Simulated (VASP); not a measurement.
# MoSe (Pm-3m) in VASP: further runs

MoSe is run at these levels: r2SCAN+U; tasks: single point, relaxation of cell and atoms.

Everything below comes from runs of VASP 6.6.1. Logs are shortened: lines on timing, memory, paths and dates and some standing lists are left out, and cuts for length are marked.

### Step 1. The cell of the first run

Symmetry: Pm-3m, No. 221, cubic system. The conventional cell has a = 3.434 Å, b = 3.434 Å, c = 3.434 Å, α = 90.00°, β = 90.00°, γ = 90.00°. Mo (site symmetry m-3m) has 8 Se at 2.97 Å and 6 Mo at 3.43 Å within 3.9 Å. Within 3.9 Å of Se (site symmetry m-3m) lie 8 Mo at 2.97 Å and 6 Se at 3.43 Å.

### Step 2. Single point, r2SCAN+U, collinear spin

POSCAR

```
MoSe
1.0
    3.4344328526      0.0000000000      0.0000000000
    0.0000000000      3.4344328526      0.0000000000
    0.0000000000      0.0000000000      3.4344328526
Mo Se
1 1
Direct
    0.0000000000      0.0000000000      0.0000000000
    0.5000000000      0.5000000000      0.5000000000
```

INCAR.step1

```
PREC = Accurate ; ENCUT = 520
ISMEAR = 0 ; SIGMA = 0.1
LREAL = F ; LASPH = T
NELM = 150 ; ISPIN = 2
MAGMOM = 2 0 ; LMAXMIX = 4
LDAU = T ; LDAUTYPE = 2
LDAUL = 2 -1 ; LDAUU = 4.38 0
LDAUJ = 0 0 ; NBANDS = 21
GGA = PE ; ALGO = Normal
EDIFF = 1E-4 ; LWAVE = T
LCHARG = F
```

INCAR.step2

```
PREC = Accurate ; ENCUT = 520
EDIFF = 1E-6 ; ISMEAR = 0
SIGMA = 0.1 ; LREAL = F
LASPH = T ; NELM = 150
ALGO = Normal ; ISIF = 2
LWAVE = F ; LCHARG = T
ISPIN = 2 ; MAGMOM = 2 0
LORBIT = 11 ; LMAXMIX = 4
LDAU = T ; LDAUTYPE = 2
LDAUL = 2 -1 ; LDAUU = 4.38 0
LDAUJ = 0 0 ; LDAUPRINT = 1
METAGGA = R2SCAN ; LMIXTAU = T
LELF = T ; LVHAR = T
NBANDS = 21 ; ISTART = 1
```

KPOINTS

```
regular mesh
0
Gamma
  12 12 12
```

Potentials or basis: VASP PAW PBE potentials, release 64 (Mo_sv, Se).

Command:

```bash
cat potpaw_PBE.64/Mo_sv/POTCAR potpaw_PBE.64/Se/POTCAR > POTCAR
cp INCAR.step1 INCAR
mpirun -np 1 vasp_std > vasp.out
cp INCAR.step2 INCAR
mpirun -np 1 vasp_std > vasp.out
```

OUTCAR:

```text
PREC = Accurate
   ENCUT = 520
   EDIFF = 1E-6
   ISMEAR = 0
   LREAL = F
   LASPH = T
   NELM = 150
   ISIF = 2
   ISPIN = 2
   LORBIT = 11
   METAGGA = R2SCAN
   ISTART = 1

 ion  position               nearest neighbor table
   1  0.000  0.000  0.000-   2 2.97   2 2.97   2 2.97   2 2.97   2 2.97   2 2.97   2 2.97   2 2.97

   2  0.500  0.500  0.500-   1 2.97   1 2.97   1 2.97   1 2.97   1 2.97   1 2.97   1 2.97   1 2.97

  LATTYP: Found a simple cubic cell.
 ALAT       =     3.4344328526

  Lattice vectors:

 A1 = (   3.4344328526,   0.0000000000,   0.0000000000)
 A2 = (   0.0000000000,   3.4344328526,   0.0000000000)
 A3 = (   0.0000000000,   0.0000000000,   3.4344328526)

Analysis of symmetry for initial positions (statically):
=====================================================================
 Subroutine PRICEL returns:
 Original cell was already a primitive cell.

 Routine SETGRP: Setting up the symmetry group for a
 simple cubic supercell.

 Subroutine GETGRP returns: Found 48 space group operations
 (whereof 48 operations were pure point group operations)
 out of a pool of 48 trial point group operations.

The static configuration has the point symmetry O_h .

Analysis of symmetry for dynamics (positions and initial velocities):
=====================================================================
 Subroutine PRICEL returns:
 Original cell was already a primitive cell.

 Routine SETGRP: Setting up the symmetry group for a
 simple cubic supercell.

 Subroutine GETGRP returns: Found 48 space group operations
 (whereof 48 operations were pure point group operations)
 out of a pool of 48 trial point group operations.

The dynamic configuration has the point symmetry O_h .

Analysis of structural, dynamic, and magnetic symmetry:
=====================================================================
 Subroutine PRICEL returns:
 Original cell was already a primitive cell.

 Routine SETGRP: Setting up the symmetry group for a
 simple cubic supercell.

 Subroutine GETGRP returns: Found 48 space group operations
 (whereof 48 operations were pure point group operations)
 out of a pool of 48 trial point group operations.

The overall configuration has the point symmetry O_h .

 Subroutine INISYM returns: Found 48 space group operations
 (whereof 48 operations are pure point group operations),
 and found     1 'primitive' translations

----------------------------------------------------------------------------------------

                                     Primitive cell

  volume of cell :      40.5103

  direct lattice vectors                    reciprocal lattice vectors
     3.434432853  0.000000000  0.000000000     0.291168890  0.000000000  0.000000000
     0.000000000  3.434432853  0.000000000     0.000000000  0.291168890  0.000000000
     0.000000000  0.000000000  3.434432853     0.000000000  0.000000000  0.291168890

  length of vectors
     3.434432853  3.434432853  3.434432853     0.291168890  0.291168890  0.291168890

  position of ions in fractional coordinates (direct lattice)
     0.000000000  0.000000000  0.000000000
     0.500000000  0.500000000  0.500000000

[... 68 lines left out ...]
   ISTART =      1    job   : 0-new  1-cont  2-samecut
   ICHARG =      0    charge: 1-file 2-atom 10-const
   ISPIN  =      2    spin polarized calculation?
   LNONCOLLINEAR =      F non collinear calculations
   LSORBIT =      F    spin-orbit coupling
   LASPH  =      T    aspherical Exc in radial PAW
   ENCUT  =  520.0 eV  38.22 Ry    6.18 a.u.   6.39  6.39  6.39*2*pi/ulx,y,z
   NELM   =    150;   NELMIN=  2; NELMDL=  0     # of ELM steps
   EDIFF  = 0.1E-05   stopping-criterion for ELM
   LREAL  =      F    real-space projection
   EDIFFG = 0.1E-04   stopping-criterion for IOM
   NSW    =      0    number of steps for IOM
   IBRION =     -1    ionic relax: 0-MD 1-quasi-New 2-CG
   NFREE  =      0    steps in history (QN), initial steepest desc. (CG)
   ISIF   =      2    stress and relaxation
   ISYM   =      2    0-nonsym 1-usesym 2-fastsym
   POTIM  = 0.5000    time-step for ionic-motion
   TEBEG  =    0.0;   TEEND  =   0.0 temperature during run
   PSTRESS=    0.0 pullay stress
   NELECT =      20.0000    total number of electrons
   NUPDOWN=      -1.0000    fix difference up-down
   EMIN   =  10.00;   EMAX   =-10.00  energy-range for DOS
   EFERMI =   0.00;   METHOD = LEGACY
   ISMEAR =     0;   SIGMA  =   0.10  broadening in eV -4-tet -1-fermi 0-gaus
   EFERMI_NEDOS =   21; number of points for ismear=-14 and -15
   IALGO  =     38    algorithm
   IMIX   =      4    mixing-type and parameters
     AMIX     =   0.40;   BMIX     =  1.00
     AMIX_MAG =   1.60;   BMIX_MAG =  1.00
  volume/ion in A,a.u.               =      20.26       136.69
  Fermi-wavevector in a.u.,A,eV,Ry     =   1.293887  2.445093 22.778118  1.674144
  Thomas-Fermi vector in A             =   2.425505
   LORBIT       =     11    0 simple, 1 ext, 2 COOP (PROOUT), +10 PAW based schemes
 LDA+U is selected, type is set to LDAUTYPE =  2
   angular momentum for each species LDAUL =     2   -1
   U (eV)           for each species LDAUU =   4.4  0.0
   J (eV)           for each species LDAUJ =   0.0  0.0
   METAGGA = R2SCAN    functional components
   LHFCALC =     F    Hartree Fock is set to
   AEXX    =    0.0000 exact exchange contribution
   IVDW    =     0    specifies the selected vdW correction
   LEPSILON=     F    determine dielectric tensor
   LRPA    =     F    only Hartree local field effects (RPA)
 spin polarized calculation
 Gauss-broadening in eV      SIGMA  =   0.10
  energy-cutoff  :      520.00
  volume of cell :       40.51
 maximum number of plane-waves:      1108
 NGX is ok and might be reduce to    28

atom =   1  type =  1  l = 2

 onsite density matrix

spin component  1

  0.7270  0.0000 -0.0000 -0.0000 -0.0000
  0.0000  0.7270 -0.0000  0.0000  0.0000
 -0.0000 -0.0000  0.8394 -0.0000  0.0000
 -0.0000  0.0000 -0.0000  0.7270 -0.0000
 -0.0000  0.0000  0.0000 -0.0000  0.8394

spin component  2

  0.0475 -0.0000 -0.0000  0.0000  0.0000
 -0.0000  0.0475  0.0000 -0.0000 -0.0000
 -0.0000  0.0000  0.0094  0.0000 -0.0000
  0.0000 -0.0000  0.0000  0.0475  0.0000
  0.0000 -0.0000 -0.0000  0.0000  0.0094

 occupancies and eigenvectors

  o =  0.0094  v =  0.0000  0.0000  0.0000  0.0000  0.0000 -0.0000  0.0000 -1.0000  0.0000 -0.0001      0.0000  0.0000  0.0000  0.0000  0.0000  0.0000  0.0000  0.0000  0.0000  0.0000
  o =  0.0094  v =  0.0000  0.0000  0.0000  0.0000  0.0000 -0.0000  0.0000 -0.0001 -0.0000  1.0000      0.0000  0.0000  0.0000  0.0000  0.0000  0.0000  0.0000  0.0000  0.0000  0.0000
  o =  0.0475  v =  0.0000  0.0000  0.0000  0.0000  0.0000  1.0000  0.0000 -0.0000 -0.0000  0.0000      0.0000  0.0000  0.0000  0.0000  0.0000  0.0000  0.0000  0.0000  0.0000  0.0000
  o =  0.0475  v =  0.0000  0.0000  0.0000  0.0000  0.0000  0.0000 -0.9988 -0.0000 -0.0499  0.0000      0.0000  0.0000  0.0000  0.0000  0.0000  0.0000  0.0000  0.0000  0.0000  0.0000
  o =  0.0475  v =  0.0000  0.0000  0.0000  0.0000  0.0000  0.0000 -0.0499  0.0000  0.9988  0.0000      0.0000  0.0000  0.0000  0.0000  0.0000  0.0000  0.0000  0.0000  0.0000  0.0000
  o =  0.7270  v =  1.0000  0.0000  0.0000  0.0000  0.0000  0.0000  0.0000  0.0000  0.0000  0.0000      0.0000  0.0000  0.0000  0.0000  0.0000  0.0000  0.0000  0.0000  0.0000  0.0000
  o =  0.7270  v =  0.0000  0.9951  0.0000  0.0992 -0.0000  0.0000  0.0000  0.0000  0.0000  0.0000      0.0000  0.0000  0.0000  0.0000  0.0000  0.0000  0.0000  0.0000  0.0000  0.0000
  o =  0.7270  v =  0.0000 -0.0992  0.0000  0.9951 -0.0000  0.0000  0.0000  0.0000  0.0000  0.0000      0.0000  0.0000  0.0000  0.0000  0.0000  0.0000  0.0000  0.0000  0.0000  0.0000
  o =  0.8394  v =  0.0000  0.0000 -1.0000  0.0000  0.0001  0.0000  0.0000  0.0000  0.0000  0.0000      0.0000  0.0000  0.0000  0.0000  0.0000  0.0000  0.0000  0.0000  0.0000  0.0000
  o =  0.8394  v =  0.0000  0.0000  0.0001  0.0000  1.0000  0.0000  0.0000  0.0000  0.0000  0.0000      0.0000  0.0000  0.0000  0.0000  0.0000  0.0000  0.0000  0.0000  0.0000  0.0000

 number of electron      19.9999998 magnetization       4.0001022

 Free energy of the ion-electron system (eV)
  ---------------------------------------------------
  ext. energy  EPLUGINS =         0.00000000
  ---------------------------------------------------
  free energy    TOTEN  =       -36.48011259 eV

  energy without entropy =      -36.47778484  energy(sigma->0) =      -36.47894872

 E-fermi :   8.0704     XC(G=0): -11.6034

 val. band max:        8.0564364869   @ k =   0.4167   0.4167   0.3333
 cond. band min:       8.0726514447   @ k =   0.5000   0.3333   0.0000
 fundamental gap:      0.0162149578
 Fermi energy:         8.0703721228

 spin component 1

 k-point     1 :       0.0000    0.0000    0.0000
  band No.  band energies     occupation
      1     -55.9931      1.00000
      2     -29.5593      1.00000
      3     -29.5593      1.00000
      4     -29.5593      1.00000
      5      -7.4078      1.00000
      6       3.0354      1.00000
[... 1145 lines left out ...]
     20      22.9180      0.00000
     21      25.3298      0.00000

 [... further k-points ...]

------------------------ aborting loop because EDIFF is reached ----------------------------------------

  FORCE on cell =-STRESS in cart. coord.  units (eV):
  Direction    XX          YY          ZZ          XY          YZ          ZX
  --------------------------------------------------------------------------------------
  -------------------------------------------------------------------------------------
  Total        1.1451172      1.1451172      1.1451172     -0.0000000      0.0000000      0.0000000
  in kB       45.2892827     45.2892827     45.2892827     -0.0000000      0.0000000      0.0000000
  external PRESSURE =      45.2892827 kB  Pullay stress =       0.0000000 kB

 VOLUME and BASIS-vectors are now :
 -----------------------------------------------------------------------------
  energy-cutoff  :      520.00
  volume of cell :       40.51
      direct lattice vectors                 reciprocal lattice vectors
     3.434432853  0.000000000  0.000000000     0.291168890  0.000000000  0.000000000
     0.000000000  3.434432853  0.000000000     0.000000000  0.291168890  0.000000000
     0.000000000  0.000000000  3.434432853     0.000000000  0.000000000  0.291168890

 POSITION                                       TOTAL-FORCE (eV/Angst)
 -----------------------------------------------------------------------------------
      0.00000      0.00000      0.00000         0.000000      0.000000      0.000000
      1.71722      1.71722      1.71722         0.000000      0.000000      0.000000
 -----------------------------------------------------------------------------------
    total drift:                               -0.000000      0.000000     -0.000000

  FREE ENERGIE OF THE ION-ELECTRON SYSTEM (eV)
  ---------------------------------------------------
  free  energy   TOTEN  =       -36.4801125944 eV

  energy  without entropy=      -36.4777848389  energy(sigma->0) =      -36.47894872

 total charge

# of ion       s       p       d       tot
------------------------------------------
    1        2.158   6.052   3.985  12.196
    2        1.485   2.362   0.041   3.888
--------------------------------------------------
tot          3.643   8.415   4.026  16.084

 magnetization (x)

# of ion       s       p       d       tot
------------------------------------------
    1        0.066   0.043   3.670   3.780
    2        0.033  -0.297   0.026  -0.237
--------------------------------------------------
tot          0.100  -0.254   3.696   3.542
```

Run time: 55 min. Hardware: 1 thread of AMD EPYC 7R13 (Zen 3), shared host; peak memory 0.23 GiB.

Results:

```
Free energy                                           : -36.4801 eV
Pressure                                              : 4.5 GPa
Band gap on the k mesh                                : zero (filled and empty bands overlap)
Net moment                                            : 4.00 μB per cell
Site moments                                          : Mo +3.78; Se -0.24 μB
Valence electrons inside the program's atomic spheres : Mo 12.20; Se 3.89
```

Levels at points of the mesh, in eV from the Fermi level:
Spin up:
| k point | band 8 | band 9 | band 10 | band 11 | band 12 | band 13 | band 14 | band 15 | band 16 | band 17 |
| --- | --- | --- | --- | --- | --- | --- | --- | --- | --- | --- |
| (0.00, 0.00, 0.00) | -2.03 | -2.03 | -2.03 | -1.93 | -1.93 | -1.93 | 0.48 | 8.10 | 8.10 | 14.44 |
| (0.50, 0.00, 0.00) | -4.29 | -4.29 | -1.78 | -1.60 | 1.61 | 1.61 | 3.96 | 5.96 | 6.98 | 7.75 |
| (0.50, 0.50, 0.00) | -4.62 | -2.82 | -2.82 | -2.21 | -1.71 | -0.76 | 1.90 | 8.49 | 8.49 | 9.78 |
| (0.50, 0.50, 0.50) | -6.87 | -1.65 | -1.65 | 1.50 | 1.50 | 1.50 | 2.12 | 2.12 | 2.12 | 6.51 |
Spin down:
```tsv
k point	band 5	band 6	band 7	band 8	band 9	band 10	band 11	band 12
(0.00, 0.00, 0.00)	-15.72	-2.22	-2.22	-2.22	0.65	0.65	2.73	4.35
(0.50, 0.00, 0.00)	-14.71	-7.05	-2.39	-2.39	1.95	4.73	5.34	5.37
(0.50, 0.50, 0.00)	-14.17	-5.55	-5.55	-1.12	0.12	2.77	2.77	2.95
(0.50, 0.50, 0.50)	-13.32	-5.64	-5.64	-5.64	3.55	3.55	3.55	6.14
```

Eigenvalues of the final occupation matrices:
```csv
site,spin,trace,eigenvalues
site 1 d,1,3.86,0.73 0.73 0.73 0.84 0.84
site 1 d,2,0.16,0.01 0.01 0.05 0.05 0.05
```

Caveat: the cell stands under pressure; the PAW data sets were made with another functional, which shifts forces and pressure a little.

### Step 3. Single point, r2SCAN+U, collinear spin

This run uses another cell than the first one, of 21.14 Å³/atom.

POSCAR

```
MoSe
1.0
    3.4835028087      0.0000000000      0.0000000000
    0.0000000000      3.4835028087      0.0000000000
    0.0000000000      0.0000000000      3.4835028087
Mo Se
1 1
Direct
    0.0000000000      0.0000000000      0.0000000000
    0.5000000000      0.5000000000      0.5000000000
```

INCAR.step1

```
SYSTEM = MoSe
PREC = Accurate
ENCUT = 520
ISMEAR = 0
SIGMA = 0.1
LREAL = .FALSE.
LASPH = .TRUE.
NELM = 150
ISPIN = 2
MAGMOM = 2 0
LMAXMIX = 4
LDAU = .TRUE.
LDAUTYPE = 2
LDAUL = 2 -1
LDAUU = 4.38 0
LDAUJ = 0 0
NBANDS = 21
GGA = PE
ALGO = Normal
EDIFF = 1E-4
LWAVE = .TRUE.
LCHARG = .FALSE.
```

INCAR.step2

```
SYSTEM = MoSe
PREC = Accurate
ENCUT = 520
EDIFF = 1E-6
ISMEAR = 0
SIGMA = 0.1
LREAL = .FALSE.
LASPH = .TRUE.
NELM = 150
ALGO = Normal
ISIF = 2
LWAVE = .FALSE.
LCHARG = .FALSE.
ISPIN = 2
MAGMOM = 2 0
LORBIT = 11
LMAXMIX = 4
LDAU = .TRUE.
LDAUTYPE = 2
LDAUL = 2 -1
LDAUU = 4.38 0
LDAUJ = 0 0
LDAUPRINT = 1
METAGGA = R2SCAN
LMIXTAU = .TRUE.
NBANDS = 21
ISTART = 1
```

KPOINTS

```
regular mesh
0
G
  12 12 12
  0 0 0
```

Potentials or basis: VASP PAW PBE potentials, release 64 (Mo_sv, Se).

Command:

```bash
cat potpaw_PBE.64/Mo_sv/POTCAR potpaw_PBE.64/Se/POTCAR > POTCAR
cp INCAR.step1 INCAR
mpirun -np 1 vasp_std > vasp.out
cp INCAR.step2 INCAR
mpirun -np 1 vasp_std > vasp.out
```

Run time: 13 min. Hardware: 1 thread of AMD EPYC 7R13 (Zen 3), shared host; peak memory 0.23 GiB.

It converged, with:

```
Free energy                                           : -36.5082 eV
Pressure                                              : 0.6 GPa
Band gap on the k mesh                                : zero (filled and empty bands overlap)
Net moment                                            : 4.00 μB per cell
Site moments                                          : Mo +3.80; Se -0.26 μB
Valence electrons inside the program's atomic spheres : Mo 12.17; Se 3.86
```

Levels at points of the mesh, in eV from the Fermi level:
Spin up:
| k point | band 9 | band 10 | band 11 | band 12 | band 13 | band 14 | band 15 | band 16 |
| --- | --- | --- | --- | --- | --- | --- | --- | --- |
| (0.00, 0.00, 0.00) | -1.88 | -1.88 | -1.85 | -1.85 | -1.85 | 0.30 | 8.08 | 8.08 |
| (0.50, 0.00, 0.00) | -4.05 | -1.71 | -1.58 | 1.51 | 1.51 | 3.86 | 6.15 | 6.68 |
| (0.50, 0.50, 0.00) | -2.66 | -2.66 | -2.17 | -1.69 | -0.68 | 1.84 | 8.35 | 8.35 |
| (0.50, 0.50, 0.50) | -1.64 | -1.64 | 1.39 | 1.39 | 1.39 | 2.23 | 2.23 | 2.23 |
Spin down:
```
           k point  band 4  band 5  band 6  band 7  band 8  band 9  band 10  band 11  band 12  band 13
(0.00, 0.00, 0.00)  -34.05  -15.39   -2.12   -2.12   -2.12    0.94     0.94     2.53     4.48     4.48
(0.50, 0.00, 0.00)  -34.04  -14.48   -6.69   -2.23   -2.23    2.19     4.84     5.21     5.40     5.70
(0.50, 0.50, 0.00)  -34.03  -13.97   -5.27   -5.27   -1.07    0.35     2.98     2.98     3.05     6.08
(0.50, 0.50, 0.50)  -34.12  -13.21   -5.30   -5.30   -5.30    3.64     3.64     3.64     6.17     6.17
```

Eigenvalues of the final occupation matrices:
```
    site  spin  trace               eigenvalues
site 1 d     1   3.86  0.73 0.73 0.73 0.84 0.84
site 1 d     2   0.14  0.01 0.01 0.04 0.04 0.04
```

Caveat: the PAW data sets were made with another functional, which shifts forces and pressure a little.

(Part 1 of 2 ends here.)

The gap in the log of VASP goes by the Fermi energy; the results here count the filled bands.